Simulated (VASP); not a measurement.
# SiGe2: single point with PBE

The system is SiGe2.

```
Si Ge
1.0
     1.44811   -7.56718    0.00000
     1.44811    7.56718    0.00000
     0.00000    0.00000    4.96688
Si Ge
2 4
Direct
  0.01714 0.98286 0.75000
  0.98286 0.01714 0.25000
  0.36750 0.63250 0.75000
  0.67991 0.32009 0.75000
  0.63250 0.36750 0.25000
  0.32009 0.67991 0.25000
```

```
Program             : VASP 6.6.1
Task                : single point
Functional          : PBE
Potentials or basis : VASP PAW PBE potentials, release 64 (Si, Ge_d)
Cutoff              : 520 eV
k mesh              : 6 × 6 × 4
Occupations         : gaussian, width 0.1 eV
Spin                : no spin polarisation
```

The pressure is 0.1 GPa, the largest force is 0.013 eV/Å and the band gap on the k mesh is zero (bands 32 and 33 overlap by 4.59 eV).

Forces on the atoms (eV/Å):
```
Si   0.000 -0.007  0.000
Si   0.000  0.007  0.000
Ge   0.000  0.005  0.000
Ge   0.000 -0.013  0.000
Ge   0.000 -0.005  0.000
Ge   0.000  0.013  0.000
```

Stress tensor (GPa, compression positive):
```
-0.09  0.00  0.00
 0.00  0.08  0.00
 0.00  0.00  0.22
```

Levels at points of the mesh, in eV from the Fermi level:
```tsv
k point	band 30	band 31	band 32	band 33	band 34	band 35
(0.00, 0.00, 0.00)	-2.76	-2.22	1.67	2.59	3.34	4.38
(0.50, 0.00, 0.00)	-2.62	-2.33	-2.04	-1.71	-0.72	-0.21
(0.50, 0.50, 0.00)	-1.86	-1.78	2.01	2.73	2.80	3.10
(0.00, 0.00, 0.50)	-0.98	0.40	0.40	2.83	2.83	3.26
(0.50, 0.00, 0.50)	-3.19	-2.44	-2.44	0.51	0.51	1.47
(0.50, 0.50, 0.50)	0.39	1.37	1.37	3.82	3.82	4.41
```

Run time: 2.7 min on 1 thread of Intel(R) Xeon(R) 6975P-C (Granite Rapids), on a shared host, peak memory 0.42 GiB.

Caveat: the k points lie up to 0.37 Å⁻¹ apart, too coarse for converged energies and pressures of a metal.
